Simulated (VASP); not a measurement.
# Os in VASP: further runs, part 2 of 2

VASP 6.6.1.

## Step 3: Electric field gradients, PBEsol (equal xx and yy strain of -2 %)

File INCAR:

```
SYSTEM = Os
PREC     = Accurate       ! precision mode
ENCUT    = 520            ! plane-wave cutoff, eV
EDIFF    = 1E-8           ! SCF threshold, eV
ISMEAR   = -1             ! smearing method
SIGMA    = 0.03           ! smearing width, eV
LREAL    = .False.        ! projectors in reciprocal space
LASPH    = .True.         ! aspherical terms in the spheres
NELM     = 60             ! most SCF steps
ALGO     = Normal         ! electronic algorithm
ISIF     = 2              ! what is computed and relaxed
LWAVE    = .False.        ! write WAVECAR
LCHARG   = .False.        ! write CHGCAR
GGA      = PS             ! functional
LEFG     = .True.       
NBANDS   = 10             ! bands
```

File KPOINTS:

```
Automatic mesh
0
Gamma
  14 14 14
  0 0 0
```

File POSCAR:

```
Os
1.0
    0.0000000000      1.9061000000      1.9450000000
    1.9061000000      0.0000000000      1.9450000000
    1.9061000000      1.9061000000      0.0000000000
Os
1
Direct
    0.0000000000      0.0000000000      0.0000000000
```

Potentials or basis: VASP PAW PBE potentials, release 64 (Os).

Run with:

```
$ cat potpaw_PBE.64/Os/POTCAR > POTCAR
$ mpirun -np 1 vasp_std > vasp.out
```

OUTCAR:

```text
SYSTEM = Os
   PREC = Accurate
   ENCUT = 520
   EDIFF = 1E-8
   ISMEAR = -1
   LREAL = .False.
   LASPH = .True.
   NELM = 60
   ISIF = 2
   GGA = PS

 ion  position               nearest neighbor table
   1  0.000  0.000  0.000-

  LATTYP: Found a body centered tetragonal cell.
 ALAT       =     2.6956324712
 C/A-ratio  =     1.4430750636

  Lattice vectors:

 A1 = (  -1.9061000000,   0.0000000000,   1.9450000000)
 A2 = (   1.9061000000,   0.0000000000,   1.9450000000)
 A3 = (   0.0000000000,   1.9061000000,  -1.9450000000)

Analysis of symmetry for initial positions (statically):
=====================================================================
 Subroutine PRICEL returns:
 Original cell was already a primitive cell.

 Routine SETGRP: Setting up the symmetry group for a
 body centered tetragonal supercell.

 Subroutine GETGRP returns: Found 16 space group operations
 (whereof 16 operations were pure point group operations)
 out of a pool of 16 trial point group operations.

The static configuration has the point symmetry D_4h.

Analysis of symmetry for dynamics (positions and initial velocities):
=====================================================================
 Subroutine PRICEL returns:
 Original cell was already a primitive cell.

 Routine SETGRP: Setting up the symmetry group for a
 body centered tetragonal supercell.

 Subroutine GETGRP returns: Found 16 space group operations
 (whereof 16 operations were pure point group operations)
 out of a pool of 16 trial point group operations.

The dynamic configuration has the point symmetry D_4h.

 Subroutine INISYM returns: Found 16 space group operations
 (whereof 16 operations are pure point group operations),
 and found     1 'primitive' translations

[... 150 lines left out ...]
      3       6.1614      2.00000
      4       6.1614      2.00000
      5       8.8857      1.92398
      6       9.2657      0.00016
      7      23.3208      0.00000
      8      28.5999      0.00000
      9      29.2799      0.00000
     10      29.2799      0.00000
[... 287 lines left out ...]
 k-point    24 :       0.2857    0.1429    0.0000
  band No.  band energies     occupation
      1       1.0523      2.00000
      2       4.4638      2.00000
      3       6.2828      2.00000
      4       7.4088      2.00000
      5       8.7438      1.99930
      6      10.2009      0.00000
      7      24.6148      0.00000
      8      27.5288      0.00000
      9      30.0060      0.00000
     10      30.4873      0.00000

 [... further k-points ...]
[... 5 lines left out ...]
  --------------------------------------------------------------------------------------
  -------------------------------------------------------------------------------------
  Total       -0.2620457     -0.2620457     -0.7812661      0.0000000     -0.0000000      0.0000000
  in kB      -29.7061663    -29.7061663    -88.5663145      0.0000000     -0.0000000      0.0000000
  external PRESSURE =     -49.3262157 kB  Pullay stress =       0.0000000 kB

 VOLUME and BASIS-vectors are now :
 -----------------------------------------------------------------------------
  energy-cutoff  :      520.00
  volume of cell :       14.13
      direct lattice vectors                 reciprocal lattice vectors
     0.000000000  1.906100000  1.945000000    -0.262315723  0.262315723  0.257069409
     1.906100000  0.000000000  1.945000000     0.262315723 -0.262315723  0.257069409
     1.906100000  1.906100000  0.000000000     0.262315723  0.262315723 -0.257069409

 POSITION                                       TOTAL-FORCE (eV/Angst)
 -----------------------------------------------------------------------------------
      0.00000      0.00000      0.00000        -0.000000     -0.000000      0.000000
 -----------------------------------------------------------------------------------
    total drift:                                0.000000      0.000000     -0.000000

  FREE ENERGIE OF THE ION-ELECTRON SYSTEM (eV)
  ---------------------------------------------------
  free  energy   TOTEN  =       -12.0867917695 eV

  energy  without entropy=      -12.0826440825  energy(sigma->0) =      -12.08471793

 Electric field gradients (V/A^2)
---------------------------------------------------------------------
 ion       V_xx      V_yy      V_zz      V_xy      V_xz      V_yz
---------------------------------------------------------------------
   1      -1.794    -1.794     3.587    -0.000    -0.000    -0.000
---------------------------------------------------------------------

 Electric field gradients after diagonalization (V/A^2)
 (convention: |V_zz| > |V_xx| > |V_yy|)
----------------------------------------------------------------------
 ion       V_xx      V_yy      V_zz     asymmetry (V_yy - V_xx)/ V_zz
----------------------------------------------------------------------
   1      -1.794    -1.793     3.587       0.000
----------------------------------------------------------------------

           NMR quadrupolar parameters

 Cq : quadrupolar parameter    Cq=e*Q*V_zz/h
 eta: asymmetry parameters     (V_yy - V_xx)/ V_zz
 Q  : nuclear electric quadrupole moment in mb (millibarn)
----------------------------------------------------------------------
 ion       Cq(MHz)       eta       Q (mb)
----------------------------------------------------------------------
   1       0.009       0.000       1.000
----------------------------------------------------------------------
```

OSZICAR:

```text
N       E                     dE             d eps       ncg     rms          rms(c)
DAV:   1     0.360807851058E+02    0.36081E+02   -0.42250E+03  5016   0.745E+02
DAV:   2    -0.117743631112E+02   -0.47855E+02   -0.44699E+02  5036   0.201E+02
DAV:   3    -0.128498563046E+02   -0.10755E+01   -0.10695E+01  5758   0.282E+01
DAV:   4    -0.128525414397E+02   -0.26851E-02   -0.26848E-02  5324   0.158E+00
DAV:   5    -0.128525509746E+02   -0.95349E-05   -0.95339E-05  5402   0.857E-02    0.168E+01
DAV:   6    -0.122594001364E+02    0.59315E+00   -0.66446E-01  5884   0.646E+00    0.742E+00
DAV:   7    -0.120916939836E+02    0.16771E+00   -0.44858E-01  6042   0.504E+00    0.425E-01
DAV:   8    -0.120884615131E+02    0.32325E-02   -0.20592E-03  5054   0.376E-01    0.291E-01
DAV:   9    -0.120867969786E+02    0.16645E-02   -0.85366E-04  5366   0.318E-01    0.250E-02
DAV:  10    -0.120867944810E+02    0.24976E-05   -0.98850E-06  5284   0.230E-02    0.102E-02
DAV:  11    -0.120867918438E+02    0.26372E-05   -0.75307E-07  5332   0.130E-02    0.189E-03
DAV:  12    -0.120867917549E+02    0.88875E-07   -0.97457E-09  3836   0.952E-04    0.402E-04
DAV:  13    -0.120867917664E+02   -0.11502E-07   -0.79456E-10  2706   0.255E-04    0.873E-05
DAV:  14    -0.120867917695E+02   -0.30635E-08   -0.84095E-11  2574   0.907E-05
   1 F= -.12086792E+02 E0= -.12084718E+02  d E =-.414769E-02
```

Wall time 26 s (1 thread of Intel Xeon 8481C, shared host); peak memory 0.15 GiB.

Results:

```
Free energy                             : -12.0868 eV
Pressure                                : -4.9 GPa
Band gap on the k mesh                  : zero (bands 4 and 5 overlap by 3.77 eV)
Largest electric field gradient by atom : Os +3.6 V/Å²
```

Levels at points of the mesh, in eV from the Fermi level:
```
           k point  band 1  band 2  band 3  band 4  band 5  band 6  band 7  band 8  band 9
(0.00, 0.00, 0.00)  -10.73   -3.11   -2.82   -2.82   -0.10    0.28   14.34   19.62   20.30
(0.50, 0.00, 0.00)   -7.59   -3.23   -2.93   -0.20    2.40    2.57    8.92   13.84   20.19
(0.50, 0.50, 0.00)   -7.49   -6.74    2.08    2.46    3.15    3.15   11.79   12.49   12.49
(0.50, 0.00, 0.50)   -7.47   -6.77    2.43    2.51    3.02    3.32   11.99   12.27   12.34
```

Electric field gradients, principal values (V/Å²):
```tsv
atom	least	middle	greatest (by size)
1 Os	-1.793	-1.794	3.587
```

Caveat: the cell differs from its parent crystal (equal xx and yy strain of -2 %); the stress differs along the axes, from -9 to -3 GPa; without QUAD_EFG the Cq values of the log hold for a quadrupole moment of 1 mb, not for the nuclei; the PAW data sets were made with another functional, which shifts forces and pressure a little; spin-orbit coupling is left out, which moves the levels of the heavy elements.

## Step 4: Electric field gradients, PBEsol (equal xx and yy strain of -2 %)

File INCAR:

```
  ALGO = Normal
  EDIFF = 1E-8
  ENCUT = 520
  GGA = PS
  ISIF = 2
  ISMEAR = -1
  LASPH = T
  LCHARG = F
  LEFG = T
  LREAL = F
  LWAVE = F
  NBANDS = 10
  NELM = 100
  PREC = Accurate
  SIGMA = 0.03
```

File KPOINTS:

```
k-points
0
Gamma
  14 14 14
```

POSCAR is that of step 3.

Potentials or basis: VASP PAW PBE potentials, release 64 (Os).

Run with:

```
$ cat potpaw_PBE.64/Os/POTCAR > POTCAR
$ mpirun -np 1 vasp_std > vasp.out
```

OUTCAR:

```text
EDIFF = 1E-8
   ENCUT = 520
   GGA = PS
   ISIF = 2
   ISMEAR = -1
   LASPH = T
   LREAL = F
   NELM = 100
   PREC = Accurate

 ion  position               nearest neighbor table
   1  0.000  0.000  0.000-

  LATTYP: Found a body centered tetragonal cell.
 ALAT       =     2.6956324712
 C/A-ratio  =     1.4430750636

  Lattice vectors:

 A1 = (  -1.9061000000,   0.0000000000,   1.9450000000)
 A2 = (   1.9061000000,   0.0000000000,   1.9450000000)
 A3 = (   0.0000000000,   1.9061000000,  -1.9450000000)

Analysis of symmetry for initial positions (statically):
=====================================================================
 Subroutine PRICEL returns:
 Original cell was already a primitive cell.

 Routine SETGRP: Setting up the symmetry group for a
 body centered tetragonal supercell.

 Subroutine GETGRP returns: Found 16 space group operations
 (whereof 16 operations were pure point group operations)
 out of a pool of 16 trial point group operations.

The static configuration has the point symmetry D_4h.

Analysis of symmetry for dynamics (positions and initial velocities):
=====================================================================
 Subroutine PRICEL returns:
 Original cell was already a primitive cell.

 Routine SETGRP: Setting up the symmetry group for a
 body centered tetragonal supercell.

 Subroutine GETGRP returns: Found 16 space group operations
 (whereof 16 operations were pure point group operations)
 out of a pool of 16 trial point group operations.

The dynamic configuration has the point symmetry D_4h.

 Subroutine INISYM returns: Found 16 space group operations
[... 148 lines left out ...]

 k-point     1 :       0.0000    0.0000    0.0000
  band No.  band energies     occupation
      1      -1.7510      2.00000
      2       5.8680      2.00000
      3       6.1614      2.00000
      4       6.1614      2.00000
      5       8.8857      1.92398
      6       9.2657      0.00016
      7      23.3208      0.00000
      8      28.5999      0.00000
      9      29.2799      0.00000
     10      29.2799      0.00000
[... 287 lines left out ...]
 k-point    24 :       0.2857    0.1429    0.0000
  band No.  band energies     occupation
      1       1.0523      2.00000
      2       4.4638      2.00000
      3       6.2828      2.00000
      4       7.4088      2.00000
      5       8.7438      1.99930
      6      10.2009      0.00000
      7      24.6148      0.00000
      8      27.5288      0.00000
      9      30.0060      0.00000
     10      30.4873      0.00000

 [... further k-points ...]
[... 5 lines left out ...]
  --------------------------------------------------------------------------------------
  -------------------------------------------------------------------------------------
  Total       -0.2620457     -0.2620457     -0.7812661      0.0000000     -0.0000000      0.0000000
  in kB      -29.7061663    -29.7061663    -88.5663145      0.0000000     -0.0000000      0.0000000
  external PRESSURE =     -49.3262157 kB  Pullay stress =       0.0000000 kB

 VOLUME and BASIS-vectors are now :
 -----------------------------------------------------------------------------
  energy-cutoff  :      520.00
  volume of cell :       14.13
      direct lattice vectors                 reciprocal lattice vectors
     0.000000000  1.906100000  1.945000000    -0.262315723  0.262315723  0.257069409
     1.906100000  0.000000000  1.945000000     0.262315723 -0.262315723  0.257069409
     1.906100000  1.906100000  0.000000000     0.262315723  0.262315723 -0.257069409

 POSITION                                       TOTAL-FORCE (eV/Angst)
 -----------------------------------------------------------------------------------
      0.00000      0.00000      0.00000        -0.000000     -0.000000      0.000000
 -----------------------------------------------------------------------------------
    total drift:                                0.000000      0.000000     -0.000000

  FREE ENERGIE OF THE ION-ELECTRON SYSTEM (eV)
  ---------------------------------------------------
  free  energy   TOTEN  =       -12.0867917695 eV

  energy  without entropy=      -12.0826440825  energy(sigma->0) =      -12.08471793

 Electric field gradients (V/A^2)
---------------------------------------------------------------------
 ion       V_xx      V_yy      V_zz      V_xy      V_xz      V_yz
---------------------------------------------------------------------
   1      -1.794    -1.794     3.587    -0.000    -0.000    -0.000
---------------------------------------------------------------------

 Electric field gradients after diagonalization (V/A^2)
 (convention: |V_zz| > |V_xx| > |V_yy|)
----------------------------------------------------------------------
 ion       V_xx      V_yy      V_zz     asymmetry (V_yy - V_xx)/ V_zz
----------------------------------------------------------------------
   1      -1.794    -1.793     3.587       0.000
----------------------------------------------------------------------

           NMR quadrupolar parameters

 Cq : quadrupolar parameter    Cq=e*Q*V_zz/h
 eta: asymmetry parameters     (V_yy - V_xx)/ V_zz
 Q  : nuclear electric quadrupole moment in mb (millibarn)
----------------------------------------------------------------------
 ion       Cq(MHz)       eta       Q (mb)
----------------------------------------------------------------------
   1       0.009       0.000       1.000
----------------------------------------------------------------------
```

stdout:

```text
POSCAR found type information on POSCAR Os
 POSCAR found :  1 types and       1 ions
 scaLAPACK will be used
 -----------------------------------------------------------------------------
|                                                                             |
|                                                                             |
|     You enforced a specific xc type in the INCAR file but a different       |
|     I HOPE YOU KNOW WHAT YOU ARE DOING!                                     |
|                                                                             |
 -----------------------------------------------------------------------------

 LDA part: xc-table for (Slater+PW92), standard interpolation
 POSCAR, INCAR and KPOINTS ok, starting setup
 FFT: planning ... GRIDC
 FFT: planning ... GRID_SOFT
 FFT: planning ... GRID
 WAVECAR not read
 entering main loop
ion   1
```

Wall time 20 s (1 thread of Intel Xeon 8481C, shared host); peak memory 0.15 GiB.

What came out:

```
Free energy                             : -12.0868 eV
Pressure                                : -4.9 GPa
Band gap on the k mesh                  : zero (bands 4 and 5 overlap by 3.77 eV)
Largest electric field gradient by atom : Os +3.6 V/Å²
```

Levels at points of the mesh, in eV from the Fermi level:
```
           k point  band 1  band 2  band 3  band 4  band 5  band 6  band 7  band 8
(0.00, 0.00, 0.00)  -10.73   -3.11   -2.82   -2.82   -0.10    0.28   14.34   19.62
(0.50, 0.00, 0.00)   -7.59   -3.23   -2.93   -0.20    2.40    2.57    8.92   13.84
(0.50, 0.50, 0.00)   -7.49   -6.74    2.08    2.46    3.15    3.15   11.79   12.49
(0.50, 0.00, 0.50)   -7.47   -6.77    2.43    2.51    3.02    3.32   11.99   12.27
```

Electric field gradients, principal values (V/Å²):
| atom | least | middle | greatest (by size) |
| --- | --- | --- | --- |
| 1 Os | -1.793 | -1.794 | 3.587 |

Caveat: the cell differs from its parent crystal (equal xx and yy strain of -2 %); the stress differs along the axes, from -9 to -3 GPa; without QUAD_EFG the Cq values of the log hold for a quadrupole moment of 1 mb, not for the nuclei; the PAW data sets were made with another functional, which shifts forces and pressure a little; spin-orbit coupling is left out, which moves the levels of the heavy elements.
